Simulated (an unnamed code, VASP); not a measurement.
## Two plane-wave programs on Ti

```
Ti
1.0
    -1.64100    1.57946    1.64100
     1.64100   -1.57946    1.64100
     1.64100    1.57946   -1.64100
Ti
1
Cartesian
  0.0000 0.0000 0.0000
```

Change from the starting cell: strain -0.0375 x Voigt [0, 1, 0, 0, 0, 0], atoms carried along.

Alike in both runs: task single point; functional r2SCAN; k mesh 20 × 20 × 20; occupations gaussian, width 0.15 eV; no spin polarisation.

|  | VASP | unnamed code |
| --- | --- | --- |
| version | VASP 6.6.1 | unnamed code |
| potentials or method | VASP PAW PBE potentials, release 64 (Ti_sv) | scalar-relativistic, plane waves, PAW |
| plane-wave cutoff (eV) | 520 | 500 |
| valence electrons in the cell | 12 | 12 |

The unnamed code gave:

```
gap on the k mesh at the Fermi level (eV)                     : none
pressure (GPa)                                                : 1.4
traceless stress, the component that is largest in VASP (GPa) : -1.10
```

Q: Which values does VASP return?

A: gap on the k mesh at the Fermi level (eV): none; pressure (GPa): 1.8; traceless stress, the component that is largest in VASP (GPa): -1.11.

VASP's potentials were made for PBE, not for r2SCAN. A gap of «none» marks a metal or a gap that the smearing closes.

How long it took:

- unnamed code: 11 s of wall time on 1 thread of an AMD EPYC 7R43 (Zen 3), started by `dft run input.yaml --threads 1 --pin off --max-ram 2560MiB --backend cpu --events-out ev --progress --plain --runs-dir out`.

Each time is that of a single run on a host shared with other jobs, which can slow it. A time includes anything else that the run computed. The unnamed code was a development build.
